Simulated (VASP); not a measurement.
# MnCrSe3 (Pm-3m) in VASP: notebook

The runs below take MnCrSe3 through single point, relaxation of cell and atoms, with PBE.

Program: VASP 6.6.1. These are calculated values, not measurements. Logs are shortened: lines on timing, memory, paths and dates and some standing lists are left out, and cuts for length are marked.

**1. The cell of the first run**

The structure is cubic, space group Pm-3m (No. 221). Conventional cell: a = 4.546 Å, b = 4.546 Å, c = 4.546 Å, α = 90.00°, β = 90.00°, γ = 90.00°. Within 4.2 Å of Mn (site symmetry m-3m) lie 12 Se at 3.21 Å and 8 Cr at 3.94 Å. Cr (site symmetry m-3m) has 6 Se at 2.27 Å within 3.0 Å. Within 3.0 Å of Se (site symmetry 4/mmm) lie 2 Cr at 2.27 Å.

The cell was built from a structure type or drawn by symmetry, and may not be a known phase.

**2. Single point, PBE, collinear spin, ferromagnetic start**

Input file INCAR:

```
SYSTEM = MnCrSe3
PREC = Accurate
ENCUT = 500
EDIFF = 1E-6
ISMEAR = 0
SIGMA = 0.1
LREAL = .FALSE.
LASPH = .TRUE.
NELM = 200
ALGO = Normal
ISIF = 2
LWAVE = .FALSE.
LCHARG = .FALSE.
ISPIN = 2
MAGMOM = -4 -3 0 0 0
LORBIT = 11
LMAXMIX = 4
GGA = PE
NBANDS = 34
GGA_COMPAT = .FALSE.
```

Input file KPOINTS:

```
regular mesh
0
G
  4 4 4
  0 0 0
```

Input file POSCAR:

```
MnCrSe3
1.0
    4.5460933500      0.0000000000      0.0000000000
    0.0000000000      4.5460933500      0.0000000000
    0.0000000000      0.0000000000      4.5460933500
Mn Cr Se
1 1 3
Direct
    0.5000000000      0.5000000000      0.5000000000
    0.0000000000      0.0000000000      0.0000000000
    0.5000000000      0.0000000000      0.0000000000
    0.0000000000      0.5000000000      0.0000000000
    0.0000000000      0.0000000000      0.5000000000
```

Potentials or basis: VASP PAW PBE potentials, release 64 (Mn_pv, Cr_pv, Se).

Started as:

```bash
$ cat potpaw_PBE.64/Mn_pv/POTCAR potpaw_PBE.64/Cr_pv/POTCAR potpaw_PBE.64/Se/POTCAR > POTCAR
$ mpirun -np 1 vasp_std > vasp.out
```

OUTCAR:

```text
SYSTEM = MnCrSe3
   PREC = Accurate
   ENCUT = 500
   EDIFF = 1E-6
   ISMEAR = 0
   LREAL = .FALSE.
   LASPH = .TRUE.
   NELM = 200
   ISIF = 2
   ISPIN = 2
   LORBIT = 11
   GGA = PE

 ion  position               nearest neighbor table
   1  0.500  0.500  0.500-
   2  0.000  0.000  0.000-   3 2.27   4 2.27   5 2.27   5 2.27   4 2.27   3 2.27
   3  0.500  0.000  0.000-   2 2.27   2 2.27
   4  0.000  0.500  0.000-   2 2.27   2 2.27
   5  0.000  0.000  0.500-   2 2.27   2 2.27

  LATTYP: Found a simple cubic cell.
 ALAT       =     4.5460933500

  Lattice vectors:

 A1 = (   4.5460933500,   0.0000000000,   0.0000000000)
 A2 = (   0.0000000000,   4.5460933500,   0.0000000000)
 A3 = (   0.0000000000,   0.0000000000,   4.5460933500)

Analysis of symmetry for initial positions (statically):
=====================================================================
 Subroutine PRICEL returns:
 Original cell was already a primitive cell.

 Routine SETGRP: Setting up the symmetry group for a
 simple cubic supercell.

 Subroutine GETGRP returns: Found 48 space group operations
 (whereof 48 operations were pure point group operations)
 out of a pool of 48 trial point group operations.

The static configuration has the point symmetry O_h .

Analysis of symmetry for dynamics (positions and initial velocities):
=====================================================================
 Subroutine PRICEL returns:
 Original cell was already a primitive cell.

 Routine SETGRP: Setting up the symmetry group for a
 simple cubic supercell.

 Subroutine GETGRP returns: Found 48 space group operations
 (whereof 48 operations were pure point group operations)
 out of a pool of 48 trial point group operations.

The dynamic configuration has the point symmetry O_h .

Analysis of structural, dynamic, and magnetic symmetry:
=====================================================================
 Subroutine PRICEL returns:
 Original cell was already a primitive cell.

 Routine SETGRP: Setting up the symmetry group for a
 simple cubic supercell.

 Subroutine GETGRP returns: Found 48 space group operations
 (whereof 48 operations were pure point group operations)
 out of a pool of 48 trial point group operations.

The overall configuration has the point symmetry O_h .

 Subroutine INISYM returns: Found 48 space group operations
 (whereof 48 operations are pure point group operations),
 and found     1 'primitive' translations

----------------------------------------------------------------------------------------

                                     Primitive cell

  volume of cell :      93.9540

  direct lattice vectors                    reciprocal lattice vectors
     4.546093350  0.000000000  0.000000000     0.219969086  0.000000000  0.000000000
     0.000000000  4.546093350  0.000000000     0.000000000  0.219969086  0.000000000
     0.000000000  0.000000000  4.546093350     0.000000000  0.000000000  0.219969086

  length of vectors
     4.546093350  4.546093350  4.546093350     0.219969086  0.219969086  0.219969086

  position of ions in fractional coordinates (direct lattice)
     0.500000000  0.500000000  0.500000000
     0.000000000  0.000000000  0.000000000
     0.500000000  0.000000000  0.000000000
     0.000000000  0.500000000  0.000000000
     0.000000000  0.000000000  0.500000000

  ion indices of the primitive-cell ions
   primitive index   ion index
                 1           1
                 2           2
                 3           3
                 4           4
                 5           5

----------------------------------------------------------------------------------------

 KPOINTS: regular mesh

Automatic generation of k-mesh.
 Grid dimensions read from file:
 generate k-points for:    4    4    4

 Generating k-lattice:

  Cartesian coordinates                     Fractional coordinates (reciprocal lattice)
     0.054992272  0.000000000  0.000000000     0.250000000  0.000000000  0.000000000
     0.000000000  0.054992272  0.000000000     0.000000000  0.250000000  0.000000000
     0.000000000  0.000000000  0.054992272     0.000000000  0.000000000  0.250000000

  Length of vectors
     0.054992272  0.054992272  0.054992272

  Shift w.r.t. Gamma in fractional coordinates (k-lattice)
     0.000000000  0.000000000  0.000000000

 Subroutine IBZKPT returns following result:
 ===========================================

 Found     10 irreducible k-points:

 Following reciprocal coordinates:
            Coordinates               Weight
  0.000000  0.000000  0.000000      1.000000
  0.250000  0.000000  0.000000      6.000000
  0.500000  0.000000  0.000000      3.000000
  0.250000  0.250000  0.000000     12.000000
  0.500000  0.250000  0.000000     12.000000
  0.500000  0.500000  0.000000      3.000000
  0.250000  0.250000  0.250000      8.000000
  0.500000  0.250000  0.250000     12.000000
  0.500000  0.500000  0.250000      6.000000
  0.500000  0.500000  0.500000      1.000000
   k-points           NKPTS =     10   k-points in BZ     NKDIM =     10   number of bands    NBANDS=     34
   number of dos      NEDOS =    301   number of ions     NIONS =      5
   total plane-waves  NPLWV =  46656
   dimension x,y,z NGX =    36 NGY =   36 NGZ =   36
   dimension x,y,z NGXF=    72 NGYF=   72 NGZF=   72
   ions per type =               1   1   3
   NGX,Y,Z   is equivalent  to a cutoff of  13.16, 13.16, 13.16 a.u.
   NGXF,Y,Z  is equivalent  to a cutoff of  26.33, 26.33, 26.33 a.u.
 SYSTEM =  MnCrSe3
   PREC   = accura    normal or accurate (medium, high low for compatibility)
   ISTART =      0    job   : 0-new  1-cont  2-samecut
   ICHARG =      2    charge: 1-file 2-atom 10-const
   ISPIN  =      2    spin polarized calculation?
   LNONCOLLINEAR =      F non collinear calculations
   LSORBIT =      F    spin-orbit coupling
   LASPH  =      T    aspherical Exc in radial PAW
   ENCUT  =  500.0 eV  36.75 Ry    6.06 a.u.   8.29  8.29  8.29*2*pi/ulx,y,z
   NELM   =    200;   NELMIN=  2; NELMDL= -5     # of ELM steps
   EDIFF  = 0.1E-05   stopping-criterion for ELM
   LREAL  =      F    real-space projection
   EDIFFG = 0.1E-04   stopping-criterion for IOM
   NSW    =      0    number of steps for IOM
   IBRION =     -1    ionic relax: 0-MD 1-quasi-New 2-CG
   NFREE  =      0    steps in history (QN), initial steepest desc. (CG)
   ISIF   =      2    stress and relaxation
   ISYM   =      2    0-nonsym 1-usesym 2-fastsym
   POTIM  = 0.5000    time-step for ionic-motion
   TEBEG  =    0.0;   TEEND  =   0.0 temperature during run
   PSTRESS=    0.0 pullay stress
   NELECT =      43.0000    total number of electrons
   NUPDOWN=      -1.0000    fix difference up-down
   EMIN   =  10.00;   EMAX   =-10.00  energy-range for DOS
   EFERMI =   0.00;   METHOD = LEGACY
   ISMEAR =     0;   SIGMA  =   0.10  broadening in eV -4-tet -1-fermi 0-gaus
   EFERMI_NEDOS =   21; number of points for ismear=-14 and -15
   IALGO  =     38    algorithm
   IMIX   =      4    mixing-type and parameters
     AMIX     =   0.40;   BMIX     =  1.00
     AMIX_MAG =   1.60;   BMIX_MAG =  1.00
  volume/ion in A,a.u.               =      18.79       126.81
  Fermi-wavevector in a.u.,A,eV,Ry     =   1.261612  2.384102 21.655930  1.591666
  Thomas-Fermi vector in A             =   2.395063
   LORBIT       =     11    0 simple, 1 ext, 2 COOP (PROOUT), +10 PAW based schemes
   GGA     = PE    functional components
   LHFCALC =     F    Hartree Fock is set to
   AEXX    =    0.0000 exact exchange contribution
   IVDW    =     0    specifies the selected vdW correction
   LEPSILON=     F    determine dielectric tensor
   LRPA    =     F    only Hartree local field effects (RPA)
 spin polarized calculation
 Gauss-broadening in eV      SIGMA  =   0.10
  energy-cutoff  :      500.00
  volume of cell :       93.95
 maximum number of plane-waves:      2409
 NGX is ok and might be reduce to    36
   NGX = 17   NGY = 17   NGZ = 17

 number of electron      43.0000010 magnetization      -6.9492845

 Free energy of the ion-electron system (eV)
  ---------------------------------------------------
  ext. energy  EPLUGINS =         0.00000000
  ---------------------------------------------------
  free energy    TOTEN  =       -26.69118367 eV

  energy without entropy =      -26.67130919  energy(sigma->0) =      -26.68124643

 E-fermi :   6.2894     XC(G=0): -10.6643

 val. band max:        6.2789127772   @ k =   0.5000   0.0000   0.0000
 cond. band min:       6.3150164870   @ k =   0.5000   0.2500   0.0000
 fundamental gap:      0.0361037098
 Fermi energy:         6.2894142417

 spin component 1

 k-point     1 :       0.0000    0.0000    0.0000
  band No.  band energies     occupation
      1     -40.3077      1.00000
      2     -40.3077      1.00000
      3     -40.3077      1.00000
      4     -36.0463      1.00000
      5     -36.0463      1.00000
      6     -36.0463      1.00000
[... 349 lines left out ...]
     32      13.4529      0.00000
     33      15.0285      0.00000
 Fermi energy:         6.2894142417

 spin component 2

 k-point     1 :       0.0000    0.0000    0.0000
  band No.  band energies     occupation
      1     -44.9797      1.00000
      2     -44.9797      1.00000
      3     -44.9797      1.00000
      4     -38.0368      1.00000
      5     -38.0368      1.00000
      6     -38.0368      1.00000
[... 349 lines left out ...]
     32      13.1382      0.00000
     33      13.1382      0.00000
 [bands above 33 left out]

------------------------ aborting loop because EDIFF is reached ----------------------------------------

  FORCE on cell =-STRESS in cart. coord.  units (eV):
  Direction    XX          YY          ZZ          XY          YZ          ZX
  --------------------------------------------------------------------------------------
  -------------------------------------------------------------------------------------
  Total        9.5134474      9.5134474      9.5134474     -0.0000000     -0.0000000      0.0000000
  in kB      162.2308538    162.2308538    162.2308538     -0.0000000     -0.0000000      0.0000000
  external PRESSURE =     162.2308538 kB  Pullay stress =       0.0000000 kB

 VOLUME and BASIS-vectors are now :
 -----------------------------------------------------------------------------
  energy-cutoff  :      500.00
  volume of cell :       93.95
      direct lattice vectors                 reciprocal lattice vectors
     4.546093350  0.000000000  0.000000000     0.219969086  0.000000000  0.000000000
     0.000000000  4.546093350  0.000000000     0.000000000  0.219969086  0.000000000
     0.000000000  0.000000000  4.546093350     0.000000000  0.000000000  0.219969086

 POSITION                                       TOTAL-FORCE (eV/Angst)
 -----------------------------------------------------------------------------------
      2.27305      2.27305      2.27305         0.000000      0.000000      0.000000
      0.00000      0.00000      0.00000         0.000000      0.000000      0.000000
      2.27305      0.00000      0.00000         0.000000      0.000000      0.000000
      0.00000      2.27305      0.00000         0.000000      0.000000      0.000000
      0.00000      0.00000      2.27305         0.000000      0.000000      0.000000
 -----------------------------------------------------------------------------------
    total drift:                                0.000000      0.000000      0.000000

  FREE ENERGIE OF THE ION-ELECTRON SYSTEM (eV)
  ---------------------------------------------------
  free  energy   TOTEN  =       -26.6911836676 eV

  energy  without entropy=      -26.6713091898  energy(sigma->0) =      -26.68124643

 total charge

# of ion       s       p       d       tot
------------------------------------------
    1        0.208   6.067   4.890  11.165
    2        0.330   6.420   4.451  11.202
    3        1.484   2.381   0.060   3.925
    4        1.484   2.381   0.060   3.925
    5        1.484   2.381   0.060   3.925
--------------------------------------------------
tot          4.990  19.631   9.521  34.142

 magnetization (x)

# of ion       s       p       d       tot
------------------------------------------
    1       -0.105  -0.030  -4.301  -4.436
    2       -0.010  -0.017  -1.941  -1.967
    3       -0.004   0.023  -0.010   0.009
    4       -0.004   0.023  -0.010   0.009
    5       -0.004   0.023  -0.010   0.009
--------------------------------------------------
tot         -0.127   0.022  -6.273  -6.377
```

Run time: 2.1 min. Hardware: 1 thread of AMD EPYC 7R13, shared host; peak memory 0.23 GiB.

Results:

- Free energy: -26.6912 eV
- Pressure: 16.2 GPa
- Net moment: -6.95 μB per cell
- Site moments: Mn -4.44; Cr -1.97; Se +0.01 μB
- Valence electrons inside the program's atomic spheres: Mn 11.16; Cr 11.20; Se 3.92

Caveat: the cell stands under pressure; semilocal functionals often make such compounds metallic where correlation or magnetic order opens a gap, which also shifts bond lengths; only a ferromagnetic start was run, and an antiferromagnetic order may lie lower in energy. With open d or f shells a metallic result of PBE can be an artefact of self-interaction; +U or a hybrid may open a gap.

**3. Single point, PBE, collinear spin, ferromagnetic start**

This run uses another cell than the first one, of 22.77 Å³/atom.

Input file INCAR:

```
SYSTEM = MnCrSe3
PREC     = Accurate       ! precision mode
ENCUT    = 500            ! plane-wave cutoff, eV
EDIFF    = 1E-6           ! SCF threshold, eV
ISMEAR   = 0              ! smearing method
SIGMA    = 0.1            ! smearing width, eV
LREAL    = .FALSE.        ! projectors in reciprocal space
LASPH    = .TRUE.         ! aspherical terms in the spheres
NELM     = 200            ! most SCF steps
ALGO     = Normal         ! electronic algorithm
ISIF     = 2              ! what is computed and relaxed
LWAVE    = .FALSE.        ! write WAVECAR
LCHARG   = .TRUE.         ! write CHGCAR
ISPIN    = 2              ! spin polarisation
MAGMOM   = -4 -3 0 0 0    ! initial moments
LORBIT   = 11             ! projections on sites
LMAXMIX  = 4              ! l up to which the mixer works
GGA      = PE             ! functional
LELF     = .TRUE.         ! ELF
LVHAR    = .TRUE.       
NBANDS   = 34             ! bands
GGA_COMPAT= .FALSE.
```

Input file KPOINTS:

```
Automatic mesh
0
G
  4 4 4
  0 0 0
```

POSCAR, as its differences from that of step 2:

```diff
@@ -2,5 +2,5 @@
 1.0
-    4.5460933500      0.0000000000      0.0000000000
-    0.0000000000      4.5460933500      0.0000000000
-    0.0000000000      0.0000000000      4.5460933500
+    4.8464309180      0.0000000000      0.0000000000
+    0.0000000000      4.8464309180      0.0000000000
+    0.0000000000      0.0000000000      4.8464309180
 Mn Cr Se
```

Potentials or basis: VASP PAW PBE potentials, release 64 (Mn_pv, Cr_pv, Se).

Started as:

```bash
$ cat potpaw_PBE.64/Mn_pv/POTCAR potpaw_PBE.64/Cr_pv/POTCAR potpaw_PBE.64/Se/POTCAR > POTCAR
$ mpirun -np 1 vasp_std > vasp.out
```

It took 3 min on 1 thread of AMD EPYC 7R13, shared host; peak memory 0.23 GiB.

Results (log left out):

```
Free energy                                           : -27.5252 eV
Pressure                                              : 0.2 GPa
Net moment                                            : -7.38 μB per cell
Site moments                                          : Mn -4.50; Cr -2.67; Se +0.10 μB
Valence electrons inside the program's atomic spheres : Mn 11.10; Cr 10.76; Se 3.82
```

Levels at points of the mesh, in eV from the Fermi level:
Spin up:
| k point | band 14 | band 15 | band 16 | band 17 | band 18 | band 19 | band 20 | band 21 | band 22 | band 23 |
| --- | --- | --- | --- | --- | --- | --- | --- | --- | --- | --- |
| (0.00, 0.00, 0.00) | -1.04 | -1.04 | -0.21 | -0.21 | -0.21 | 0.25 | 0.25 | 0.25 | 0.29 | 0.45 |
| (0.50, 0.00, 0.00) | -2.65 | -2.65 | -1.99 | -0.64 | -0.64 | 0.60 | 0.61 | 0.72 | 1.16 | 1.19 |
| (0.50, 0.50, 0.00) | -2.67 | -2.67 | -2.30 | -2.30 | 0.16 | 0.67 | 0.70 | 0.94 | 0.94 | 1.28 |
| (0.50, 0.50, 0.50) | -3.13 | -3.13 | 0.21 | 0.62 | 0.62 | 0.62 | 0.68 | 0.68 | 0.68 | 0.77 |
Spin down:
| k point | band 22 | band 23 | band 24 | band 25 | band 26 | band 27 | band 28 | band 29 |
| --- | --- | --- | --- | --- | --- | --- | --- | --- |
| (0.00, 0.00, 0.00) | -0.92 | -0.92 | -0.92 | -0.51 | -0.51 | -0.20 | -0.20 | -0.20 |
| (0.50, 0.00, 0.00) | -1.21 | -0.51 | -0.20 | -0.20 | -0.04 | -0.04 | 0.84 | 1.98 |
| (0.50, 0.50, 0.00) | -2.32 | -0.93 | 0.04 | 0.22 | 0.22 | 0.78 | 1.80 | 3.32 |
| (0.50, 0.50, 0.50) | -0.50 | -0.50 | -0.50 | 0.75 | 0.75 | 0.75 | 4.10 | 4.10 |

Caveat: semilocal functionals often make such compounds metallic where correlation or magnetic order opens a gap, which also shifts bond lengths; only a ferromagnetic start was run, and an antiferromagnetic order may lie lower in energy.

(Continued in part 2 of 2.)
